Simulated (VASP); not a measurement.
Wanted: the native input for a VASP 6.6.1 run.

```
Task                   : single point
Functional             : PBE
Potentials or basis    : VASP PAW PBE potentials, release 64 (Hf_pv, C)
Cutoff                 : 600 eV
k mesh                 : 14 × 14 × 14
Occupations            : fermi-dirac, width 0.15 eV
Spin                   : no spin polarisation
Dipole correction      : no
Further INCAR settings : ALGO = Normal; EDIFF = 1e-06; NBANDS = 14
```

The structure of HfC lies in POSCAR:

```
HfC
1.0
    2.8778000000      0.0000000000      0.0000000000
    0.0000000000      2.8778000000      0.0000000000
    0.0000000000      0.0000000000      2.8778000000
Hf C
1 1
Direct
    0.0000000000      0.0000000000      0.0000000000
    0.5000000000      0.5000000000      0.5000000000
```

These files were run (other wordings do the same):

INCAR

```
PREC = Accurate
ENCUT = 600
EDIFF = 1E-6
ISMEAR = -1
SIGMA = 0.15
LREAL = F
LASPH = T
NELM = 120
ALGO = Normal
ISIF = 2
LWAVE = F
LCHARG = T
GGA = PE
LELF = T
LVHAR = T
NBANDS = 14
GGA_COMPAT = F
```

KPOINTS

```
Automatic mesh
0
Gamma
  14 14 14
```

Potentials or basis: VASP PAW PBE potentials, release 64 (Hf_pv, C).

Launch:

```console
$ cat potpaw_PBE.64/Hf_pv/POTCAR potpaw_PBE.64/C/POTCAR > POTCAR
$ mpirun -np 1 vasp_std > vasp.out
```

Results of the run:

| Quantity | Value |
| --- | --- |
| Pressure | 4.0 GPa |
| Band gap on the k mesh | zero (bands 7 and 8 overlap by 1.92 eV) |

Caveat: the cell stands under pressure; spin-orbit coupling is left out, which moves the levels of the heavy elements.

Wall time 24 s on 1 thread of Intel Xeon 8481C (shared host), peak memory 0.18 GiB.
